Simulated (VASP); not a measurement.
# ScPSe (P1) in VASP: a series of runs

Runs on ScPSe. Level: PBE. Tasks: single point.

All numbers are computed with VASP 6.6.1; they aren't measurements. Logs are shortened: lines on timing, memory, paths and dates and some standing lists are left out, and cuts for length are marked.

### Step 1. The cell of the first run

The typed cell holds 6 atoms: a = 4.904 Å, b = 3.522 Å, c = 6.960 Å, α = 75.35°, β = 110.63°, γ = 90.00°.

### Step 2. Single point, PBE

INCAR reads:

```
  PREC = Accurate
  ENCUT = 400
  EDIFF = 1E-6
  ISMEAR = -1
  SIGMA = 0.1
  LREAL = False
  LASPH = True
  NELM = 120
  ALGO = Normal
  ISIF = 2
  LWAVE = False
  LCHARG = False
  GGA = PE
  NBANDS = 31
  GGA_COMPAT = False
```

KPOINTS reads:

```
regular mesh
0
Gamma
  3 4 3
```

POSCAR reads:

```
ScPSe
1.0
    0.0000000000      0.0000000000      4.9039960000
    3.5216000000      0.0000000000      0.0000000000
    1.7608000000      6.2711330000     -2.4519980000
Sc P Se
2 2 2
Direct
    0.6176081911      0.8822264169      0.2358277204
    0.3789888226      0.1182902646      0.7616929828
    0.2246671273      0.4973247665      0.0010859282
    0.7797329179      0.4994680804      0.0010502089
    0.2114428541      0.7895206733      0.4230060182
    0.7891308532      0.2116273867      0.5777050176
```

Potentials or basis: VASP PAW PBE potentials, release 64 (Sc_sv, P, Se).

Launch:

```sh
$ cat potpaw_PBE.64/Sc_sv/POTCAR potpaw_PBE.64/P/POTCAR potpaw_PBE.64/Se/POTCAR > POTCAR
$ mpirun -np 1 vasp_std > vasp.out
```

OUTCAR:

```text
PREC = Accurate
   ENCUT = 400
   EDIFF = 1E-6
   ISMEAR = -1
   LREAL = False
   LASPH = True
   NELM = 120
   ISIF = 2
   GGA = PE

 ion  position               nearest neighbor table
   1  0.618  0.882  0.236-   3 2.66   3 2.67   4 2.67   4 2.67   5 2.72   5 2.72   6 2.77   6 2.78
                             2 2.97
   2  0.379  0.118  0.762-   3 2.67   3 2.68   4 2.69   4 2.70   6 2.70   6 2.72   5 2.75   5 2.76
                             1 2.97
   3  0.225  0.497  0.001-   4 2.18   1 2.66   1 2.67   2 2.67   2 2.68   4 2.72
   4  0.780  0.499  0.001-   3 2.18   1 2.67   1 2.67   2 2.69   2 2.70   3 2.72
   5  0.211  0.790  0.423-   1 2.72   1 2.72   2 2.75   2 2.76
   6  0.789  0.212  0.578-   2 2.70   2 2.72   1 2.77   1 2.78

  LATTYP: Found a body centered orthorhombic cell.
 ALAT       =     3.5216000000
 B/A-ratio  =     1.3925477056
 C/A-ratio  =     3.5615248751

  Lattice vectors:

 A1 = (  -1.7608000000,  -6.2711330000,   2.4519980000)
 A2 = (   1.7608000000,  -6.2711330000,  -2.4519980000)
 A3 = (   1.7608000000,   6.2711330000,   2.4519980000)

Analysis of symmetry for initial positions (statically):
=====================================================================
 Subroutine PRICEL returns:
 Original cell was already a primitive cell.

 Routine SETGRP: Setting up the symmetry group for a
 body centered orthorhombic supercell.

 Subroutine GETGRP returns: Found  1 space group operations
 (whereof  1 operations were pure point group operations)
 out of a pool of  8 trial point group operations.

The static configuration has the point symmetry C_1 .

Analysis of symmetry for dynamics (positions and initial velocities):
=====================================================================
 Subroutine PRICEL returns:
 Original cell was already a primitive cell.

 Routine SETGRP: Setting up the symmetry group for a
 body centered orthorhombic supercell.

 Subroutine GETGRP returns: Found  1 space group operations
 (whereof  1 operations were pure point group operations)
 out of a pool of  8 trial point group operations.

The dynamic configuration has the point symmetry C_1 .

 Subroutine INISYM returns: Found  1 space group operations
 (whereof  1 operations are pure point group operations),
 and found     1 'primitive' translations

----------------------------------------------------------------------------------------

                                     Primitive cell

  volume of cell :     108.3019

  direct lattice vectors                    reciprocal lattice vectors
     0.000000000  0.000000000  4.903996000     0.000000000  0.079730409  0.203915338
     3.521600000  0.000000000  0.000000000     0.283961836 -0.079730409  0.000000000
     1.760800000  6.271133000 -2.451998000     0.000000000  0.159460818  0.000000000

  length of vectors
     4.903996000  3.521600000  6.959872121     0.218948403  0.294942812  0.159460818

  position of ions in fractional coordinates (direct lattice)
     0.617608191  0.882226417  0.235827720
     0.378988823  0.118290265  0.761692983
     0.224667127  0.497324767  0.001085928
     0.779732918  0.499468080  0.001050209
     0.211442854  0.789520673  0.423006018
     0.789130853  0.211627387  0.577705018

  ion indices of the primitive-cell ions
   primitive index   ion index
                 1           1
                 2           2
                 3           3
                 4           4
                 5           5
                 6           6

----------------------------------------------------------------------------------------

 KPOINTS: regular mesh

Automatic generation of k-mesh.
 Grid dimensions read from file:
 generate k-points for:    3    4    3

 Generating k-lattice:

  Cartesian coordinates                     Fractional coordinates (reciprocal lattice)
     0.000000000  0.026576803  0.067971779     0.333333333  0.000000000  0.000000000
     0.070990459 -0.019932602  0.000000000     0.000000000  0.250000000  0.000000000
     0.000000000  0.053153606  0.000000000     0.000000000  0.000000000  0.333333333

  Length of vectors
     0.072982801  0.073735703  0.053153606

  Shift w.r.t. Gamma in fractional coordinates (k-lattice)
     0.000000000  0.000000000  0.000000000

 -----------------------------------------------------------------------------
|                                                                             |
|           W    W    AA    RRRRR   N    N  II  N    N   GGGG   !!!           |
|           W    W   A  A   R    R  NN   N  II  NN   N  G    G  !!!           |
|           W    W  A    A  R    R  N N  N  II  N N  N  G       !!!           |
|           W WW W  AAAAAA  RRRRR   N  N N  II  N  N N  G  GGG   !            |
|           WW  WW  A    A  R   R   N   NN  II  N   NN  G    G                |
|           W    W  A    A  R    R  N    N  II  N    N   GGGG   !!!           |
|                                                                             |
|     Your reciprocal lattice and k-lattice belong to different lattice       |
|     classes:                                                                |
|                                                                             |
|        The reciprocal lattice is face-centered orthorhombic,                |
|        whereas your k-lattice is base-centered monoclinic.                  |
|                                                                             |
|     Results are often still useful ...                                      |
|                                                                             |
 -----------------------------------------------------------------------------

 WARNING: IBZKPT: internal override: KBLOWUP is changed to .FALSE.
      ... skipping the blow-up phase ...

 Subroutine IBZKPT returns following result:
 ===========================================

 Found     19 irreducible k-points:

 Following reciprocal coordinates:
            Coordinates               Weight
  0.000000  0.000000  0.000000      1.000000
  0.333333  0.000000  0.000000      2.000000
  0.000000  0.250000  0.000000      2.000000
  0.333333  0.250000  0.000000      2.000000
 -0.333333  0.250000  0.000000      2.000000
  0.000000  0.500000  0.000000      1.000000
[... 11 lines left out ...]
  0.333333 -0.250000  0.333333      2.000000
 -0.333333 -0.250000  0.333333      2.000000
   k-points           NKPTS =     19   k-points in BZ     NKDIM =     19   number of bands    NBANDS=     31
   number of dos      NEDOS =    301   number of ions     NIONS =      6
   total plane-waves  NPLWV =  36864
   dimension x,y,z NGX =    32 NGY =   24 NGZ =   48
   dimension x,y,z NGXF=    64 NGYF=   48 NGZF=   96
   ions per type =               2   2   2
   NGX,Y,Z   is equivalent  to a cutoff of  10.85, 11.33, 11.47 a.u.
   NGXF,Y,Z  is equivalent  to a cutoff of  21.70, 22.66, 22.93 a.u.
 SYSTEM =  unknown system
   PREC   = accura    normal or accurate (medium, high low for compatibility)
   ISTART =      0    job   : 0-new  1-cont  2-samecut
   ICHARG =      2    charge: 1-file 2-atom 10-const
   ISPIN  =      1    spin polarized calculation?
   LNONCOLLINEAR =      F non collinear calculations
   LSORBIT =      F    spin-orbit coupling
   LASPH  =      T    aspherical Exc in radial PAW
   ENCUT  =  400.0 eV  29.40 Ry    5.42 a.u.   8.00  5.74 11.35*2*pi/ulx,y,z
   NELM   =    120;   NELMIN=  2; NELMDL= -5     # of ELM steps
   EDIFF  = 0.1E-05   stopping-criterion for ELM
   LREAL  =      F    real-space projection
   EDIFFG = 0.1E-04   stopping-criterion for IOM
   NSW    =      0    number of steps for IOM
   IBRION =     -1    ionic relax: 0-MD 1-quasi-New 2-CG
   NFREE  =      0    steps in history (QN), initial steepest desc. (CG)
   ISIF   =      2    stress and relaxation
   ISYM   =      2    0-nonsym 1-usesym 2-fastsym
   POTIM  = 0.5000    time-step for ionic-motion
   TEBEG  =    0.0;   TEEND  =   0.0 temperature during run
   PSTRESS=    0.0 pullay stress
   NELECT =      44.0000    total number of electrons
   NUPDOWN=      -1.0000    fix difference up-down
   EMIN   =  10.00;   EMAX   =-10.00  energy-range for DOS
   EFERMI =   0.00;   METHOD = LEGACY
   ISMEAR =    -1;   SIGMA  =   0.10  broadening in eV -4-tet -1-fermi 0-gaus
   EFERMI_NEDOS =   21; number of points for ismear=-14 and -15
   IALGO  =     38    algorithm
   IMIX   =      4    mixing-type and parameters
     AMIX     =   0.40;   BMIX     =  1.00
     AMIX_MAG =   1.60;   BMIX_MAG =  1.00
  volume/ion in A,a.u.               =      18.05       121.81
  Fermi-wavevector in a.u.,A,eV,Ry     =   1.212496  2.291285 20.002561  1.470147
  Thomas-Fermi vector in A             =   2.347978
   LORBIT       =      0    0 simple, 1 ext, 2 COOP (PROOUT), +10 PAW based schemes
   GGA     = PE    functional components
   LHFCALC =     F    Hartree Fock is set to
   AEXX    =    0.0000 exact exchange contribution
   IVDW    =     0    specifies the selected vdW correction
   LEPSILON=     F    determine dielectric tensor
   LRPA    =     F    only Hartree local field effects (RPA)
 non-spin polarized calculation
  energy-cutoff  :      400.00
  volume of cell :      108.30
 maximum number of plane-waves:      1974
   NGX = 15   NGY = 11   NGZ = 23

 number of electron      43.9999999 magnetization

 Free energy of the ion-electron system (eV)
  ---------------------------------------------------
  ext. energy  EPLUGINS =         0.00000000
  ---------------------------------------------------
  free energy    TOTEN  =       -35.86770686 eV

  energy without entropy =      -35.75641757  energy(sigma->0) =      -35.81206221

 E-fermi :   5.6026     XC(G=0): -10.7969

 val. band max:        5.5886615138   @ k =   0.0000   0.2500   0.0000
 cond. band min:       5.6066216197   @ k =   0.3333   0.2500   0.0000
 fundamental gap:      0.0179601058
 Fermi energy:         5.6025904118

 k-point     1 :       0.0000    0.0000    0.0000
  band No.  band energies     occupation
      1     -42.9796      2.00000
      2     -42.9418      2.00000
      3     -21.8678      2.00000
      4     -21.6185      2.00000
      5     -21.6010      2.00000
      6     -21.5837      2.00000
[... 635 lines left out ...]
     30      10.0476      0.00000
     31      10.2953      0.00000

------------------------ aborting loop because EDIFF is reached ----------------------------------------

  FORCE on cell =-STRESS in cart. coord.  units (eV):
  Direction    XX          YY          ZZ          XY          YZ          ZX
  --------------------------------------------------------------------------------------
  -------------------------------------------------------------------------------------
  Total        3.6529344      6.2129847      6.1908753      0.0439029      0.0305237     -0.0451123
  in kB       54.0401214     91.9125310     91.5854529      0.6494832      0.4515567     -0.6673741
  external PRESSURE =      79.1793684 kB  Pullay stress =       0.0000000 kB

 VOLUME and BASIS-vectors are now :
 -----------------------------------------------------------------------------
  energy-cutoff  :      400.00
  volume of cell :      108.30
      direct lattice vectors                 reciprocal lattice vectors
     0.000000000  0.000000000  4.903996000     0.000000000  0.079730409  0.203915338
     3.521600000  0.000000000  0.000000000     0.283961836 -0.079730409  0.000000000
     1.760800000  6.271133000 -2.451998000     0.000000000  0.159460818  0.000000000

 POSITION                                       TOTAL-FORCE (eV/Angst)
 -----------------------------------------------------------------------------------
      3.52209      1.47891      2.45050        -0.010882      1.588098      0.043234
      1.75776      4.77668     -0.00911         0.002625     -1.392351      0.119248
      1.75329      0.00681      1.09910         0.041698     -0.053275      0.005701
      1.76078      0.00659      3.82123        -0.015082     -0.070986     -0.102921
      3.52520      2.65273     -0.00029        -0.009857     -0.025601     -0.006301
      1.76249      3.62287      2.45336        -0.008502     -0.045885     -0.058961
 -----------------------------------------------------------------------------------
    total drift:                                0.000117     -0.000060     -0.000321

  FREE ENERGIE OF THE ION-ELECTRON SYSTEM (eV)
  ---------------------------------------------------
  free  energy   TOTEN  =       -35.8677068557 eV

  energy  without entropy=      -35.7564175721  energy(sigma->0) =      -35.81206221
```

Run time: 51 s. Hardware: 1 thread of Intel Xeon 8481C, shared host; peak memory 0.2 GiB.

Results:

```
Free energy            : -35.8677 eV
Pressure               : 7.9 GPa
Largest force          : 1.589 eV/Å
Band gap on the k mesh : zero (bands 22 and 23 overlap by 1.26 eV)
```

Forces in eV/Å, atoms in the order of the input:
```
Sc  -0.011  1.588  0.043
Sc   0.003 -1.392  0.119
P    0.042 -0.053  0.006
P   -0.015 -0.071 -0.103
Se  -0.010 -0.026 -0.006
Se  -0.009 -0.046 -0.059
```

Caveat: the k points lie up to 0.46 Å⁻¹ apart, too coarse for converged energies and pressures of a metal; forces of over 1 eV/Å act on the atoms, so gaps and moduli don't describe the material at rest.

### Step 3. Single point, PBE

This run uses another cell than the first one, of 18.98 Å³/atom.

INCAR reads:

```
PREC = Accurate ; ENCUT = 400
EDIFF = 1E-6 ; ISMEAR = -1
SIGMA = 0.1 ; LREAL = False
LASPH = True ; NELM = 120
ALGO = Normal ; ISIF = 2
LWAVE = False ; LCHARG = False
GGA = PE ; NBANDS = 31
GGA_COMPAT = False
```

KPOINTS is that of step 2.

POSCAR reads:

```
ScPSe
1.0
    0.0000000000      0.0000000000      4.9867300000
    3.5810120000      0.0000000000      0.0000000000
    1.7905060000      6.3769320000     -2.4933650000
Sc P Se
2 2 2
Direct
    0.6169756591      0.8831237974      0.2356887293
    0.3768608474      0.1186092437      0.7595014342
    0.2291040976      0.4952600342      0.0022143877
    0.7798871164      0.5000919460      0.0015106010
    0.2117258265      0.7899419443      0.4238390812
    0.7893710414      0.2119908783      0.5775826056
```

Potentials or basis: VASP PAW PBE potentials, release 64 (Sc_sv, P, Se).

Launch:

```sh
$ cat potpaw_PBE.64/Sc_sv/POTCAR potpaw_PBE.64/P/POTCAR potpaw_PBE.64/Se/POTCAR > POTCAR
$ mpirun -np 1 vasp_std > vasp.out
```

Wall time 76 s (1 thread of Intel Xeon (Emerald Rapids), shared host); peak memory 0.21 GiB.

It converged, with:

| Property | Result |
| --- | --- |
| Free energy | -36.0613 eV |
| Pressure | 2.6 GPa |
| Largest force | 1.484 eV/Å |
| Band gap on the k mesh | zero (bands 22 and 23 overlap by 1.19 eV) |

Forces on the atoms (eV/Å):
```
Sc  -0.030  1.481  0.090
Sc   0.016 -1.165  0.163
P    0.076 -0.106 -0.156
P   -0.037 -0.093 -0.003
Se  -0.020 -0.001 -0.014
Se  -0.004 -0.116 -0.080
```

Stress tensor (GPa, compression positive):
```
 1.24  0.04 -0.10
 0.04  4.39  0.09
-0.10  0.09  2.03
```

Levels at points of the mesh, in eV from the Fermi level:
```csv
k point,band 18,band 19,band 20,band 21,band 22,band 23,band 24,band 25,band 26,band 27
"(0.00, 0.00, 0.00)",-1.40,0.08,0.12,0.51,0.72,0.81,1.44,2.04,2.86,3.12
"(0.00, 0.50, 0.00)",-2.19,-1.73,-1.67,-1.52,-0.89,-0.41,1.92,3.16,3.18,3.74
```

Caveat: the k points lie up to 0.46 Å⁻¹ apart, too coarse for converged energies and pressures of a metal; forces of over 1 eV/Å act on the atoms, so gaps and moduli don't describe the material at rest.

The gap in the log of VASP goes by the Fermi energy; the results here count the filled bands.